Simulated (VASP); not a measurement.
Wanted: the native input for a VASP 6.6.1 run.

```yaml
Task: single point
Functional: PBE
Dispersion: D3(BJ)
Potentials_or_basis: VASP PAW PBE potentials, release 64 (In_d, P)
Cutoff: 400 eV
k_mesh: 6 × 6 × 1
Occupations: gaussian, width 0.05 eV
Spin: no spin polarisation
Dipole_correction: yes
Further_INCAR_settings: ALGO = Normal; EDIFF = 1e-06; NBANDS = 46; NELMDL = -8
```

The structure of InP lies in POSCAR:

```
InP
1.0
    8.4055718184      0.0000000000      0.0000000000
   -4.2027859092      7.2794387281      0.0000000000
    0.0000000000      0.0000000000     18.5042334694
In P
4 4
Direct
    0.1666666667      0.3333333333      0.2434163770
    0.1666666667      0.8333333333      0.2434163770
    0.6666666667      0.3333333333      0.2434163770
    0.6666666667      0.8333333333      0.2434163770
    0.3333333333      0.1666666667      0.2161667494
    0.3333333333      0.6666666667      0.2161667494
    0.8333333333      0.1666666667      0.2161667494
    0.8333333333      0.6666666667      0.2161667494
```

These files were run (other wordings do the same):

INCAR

```
SYSTEM = InP
PREC = Accurate ; ENCUT = 400
EDIFF = 1E-6 ; ISMEAR = 0
SIGMA = 0.05 ; LREAL = .FALSE.
LASPH = .TRUE. ; NELM = 120
ALGO = Normal ; ISIF = 2
LWAVE = .FALSE. ; LCHARG = .TRUE.
LDIPOL = .TRUE. ; IDIPOL = 3
DIPOL = 0.5 0.5 0.230 ; GGA = PE
IVDW = 12 ; LELF = .TRUE.
LVHAR = .TRUE. ; LVACPOTAV = .TRUE.
NBANDS = 46 ; GGA_COMPAT = .FALSE.
NELMDL = -8
```

KPOINTS

```
regular mesh
0
G
  6 6 1
  0 0 0
```

Potentials or basis: VASP PAW PBE potentials, release 64 (In_d, P).

Launch:

```console
$ cat potpaw_PBE.64/In_d/POTCAR potpaw_PBE.64/P/POTCAR > POTCAR
$ mpirun -np 1 vasp_std > vasp.out
```

It gave:

- Band gap on the k mesh: 1.16 eV
- Dispersion energy per atom: -0.130 eV

Caveat: spin-orbit coupling is left out, which moves the levels of the heavy elements.

It took 11 min on 1 thread of Oxide Virtual Turin-like Processor (shared host), peak memory 0.8 GiB.
